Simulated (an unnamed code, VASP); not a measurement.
One calculation of AgBr, two programs

```xyz
4
Lattice="4.1724 0.0000 0.0423 0.0000 4.1722 0.0000 -0.0588 0.0000 5.8970" Properties=species:S:1:pos:R:3 pbc="T T T"
Ag    3.0851    3.1291    4.4543
Ag    1.0285    1.0430    1.4849
Br    0.9989    1.0430    4.4333
Br    3.1146    3.1291    1.5059
```

Alike in both runs: task single point; functional r2SCAN; k mesh 6 × 6 × 4; no spin polarisation.

|  | VASP | unnamed code |
| --- | --- | --- |
| version | VASP 6.6.1 | unnamed code |
| potentials or method | VASP PAW PBE potentials, release 64 (Ag, Br) | plane waves, PAW |
| plane-wave cutoff (eV) | 550 | 500 |
| occupations | gaussian, width 0.01 eV | fixed |
| valence electrons in the cell | 36 | 52 |

|  | VASP | unnamed code | unnamed code less VASP |
| --- | --- | --- | --- |
| gap on the k mesh at the Fermi level (eV) | 1.25 | 1.30 | +0.046 |
| pressure (GPa) | -2.4 | -2.3 | +0.07 |

VASP's potentials were made for PBE, not for r2SCAN. VASP's potentials hold 36 valence electrons a cell and the unnamed code's 52, so a difference there can come from the potentials and not from the codes.

Cost of the runs:

- unnamed code: 11 s of wall time on 2 threads of an Arm Neoverse V1, started by `dft run input.yaml --threads 2 --pin off --max-ram 2764MiB --backend cpu --events-out ev --progress --plain --runs-dir out`.

Each run was timed once on a shared host, so it is rough. A run may also have computed things that aren't shown. The unnamed code was a development build.
